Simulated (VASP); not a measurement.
A run of VASP 6.6.1 is set up as follows.

The input INCAR:

```
PREC = Accurate
ENCUT = 520
EDIFF = 1E-6
ISMEAR = 1
SIGMA = 0.1
LREAL = False
LASPH = True
NELM = 200
ALGO = Normal
ISIF = 2
LWAVE = False
LCHARG = False
ISPIN = 2
MAGMOM = 1.8 1.8 1.8 1.8 1.8 1.8
LORBIT = 11
LMAXMIX = 4
LDIPOL = True
IDIPOL = 3
DIPOL = 0.5 0.5 0.500
GGA = PS
NBANDS = 40
GGA_COMPAT = False
NELMDL = -8
```

File KPOINTS:

```
regular mesh
0
Gamma
  15 15 1
```

Contents of POSCAR:

```
Co
1.0
    2.4566105540      0.0000000000      0.0000000000
    1.2283052770      2.1274871470      0.0000000000
    0.0000000000      0.0000000000     17.9178056010
Co
6
Direct
    0.6666666667      0.6666666667      0.2232416228
    0.0000000000      0.0000000000      0.3339449737
    0.6666666667      0.6666666667      0.4446483246
    0.0000000000      0.0000000000      0.5553516754
    0.6666666667      0.6666666667      0.6660550263
    0.0000000000      0.0000000000      0.7767583772
```

Potentials or basis: VASP PAW PBE potentials, release 64 (Co).

The run is started by

```bash
$ cat potpaw_PBE.64/Co/POTCAR > POTCAR
$ mpirun -np 1 vasp_std > vasp.out
```

Q: Predict the largest force.

A: 0.473 eV/Å.

Q: Estimate the net moment.

A: 9.83 μB per cell.

Q: Predict the site moments.

A: Co +1.72, +1.63, +1.59 (each value once) μB.

Forces on the atoms (eV/Å):
```
Co   0.000  0.000  0.376
Co   0.000  0.000 -0.473
Co   0.000  0.000  0.238
Co   0.000  0.000 -0.238
Co   0.000  0.000  0.473
Co   0.000  0.000 -0.376
```

Caveat: the PAW data sets were made with another functional, which shifts forces and pressure a little.

Timing: the PBEsol single point behind this (6 atoms in its input) took 8.4 min of wall time on one MPI rank of virtual AMD Turin. The host was shared with other jobs, which can slow a run.
